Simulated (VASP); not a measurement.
Here is a VASP 6.6.1 calculation.

Contents of POSCAR:

```
BeS
1.0
    0.0000000000      2.4341052400      2.4341052400
    2.4341052400      0.0000000000      2.4341052400
    2.4341052400      2.4341052400      0.0000000000
Be S
1 1
Direct
    0.0000000000      0.0000000000      0.0000000000
    0.2500000000      0.2500000000      0.2500000000
```

The input INCAR.step1:

```
PREC = Accurate ; ENCUT = 520
ISMEAR = -1 ; SIGMA = 0.02
LREAL = False ; LASPH = True
NELM = 80 ; GGA = PE
ALGO = Normal ; EDIFF = 1E-4
LWAVE = True ; LCHARG = False
```

The input INCAR.step2:

```
PREC = Accurate ; ENCUT = 520
EDIFF = 1E-6 ; ISMEAR = -1
SIGMA = 0.02 ; LREAL = False
LASPH = True ; NELM = 80
ALGO = Normal ; ISIF = 2
LWAVE = False ; LCHARG = False
METAGGA = R2SCAN ; LMIXTAU = True
IBRION = 2 ; NSW = 50
EDIFFG = -0.01 ; ISTART = 1
```

File KPOINTS:

```
Automatic mesh
0
Gamma
  10 10 10
```

Potentials or basis: VASP PAW PBE potentials, release 64 (Be, S).

Run with:

```sh
$ cat potpaw_PBE.64/Be/POTCAR potpaw_PBE.64/S/POTCAR > POTCAR
$ cp INCAR.step1 INCAR
$ mpirun -np 1 vasp_std > vasp.out
$ cp INCAR.step2 INCAR
$ mpirun -np 1 vasp_std > vasp.out
```

Task: Predict the band gap on the k mesh.

Result: 3.60 eV (least direct gap 6.26 eV).

Final structure:
```cif
data_structure
_symmetry_space_group_name_H-M 'P 1'
_symmetry_Int_Tables_number 1
_cell_length_a 3.4423
_cell_length_b 3.4423
_cell_length_c 3.4423
_cell_angle_alpha 60.000
_cell_angle_beta 60.000
_cell_angle_gamma 60.000
_cell_volume 28.84
loop_
_atom_site_label
_atom_site_type_symbol
_atom_site_fract_x
_atom_site_fract_y
_atom_site_fract_z
_atom_site_occupancy
Be1 Be 0.00000 0.00000 0.00000 1
S1 S 0.25000 0.25000 0.25000 1
```

Caveat: the relaxation stopped at its first step, so nothing moved. A k mesh can miss the band edges.

A run of the r2SCAN relaxation behind this (2 atoms in its input) took 26 s of wall time on one MPI rank of Intel Xeon 6975P-C (Granite Rapids). The host was shared, so the time is rough.
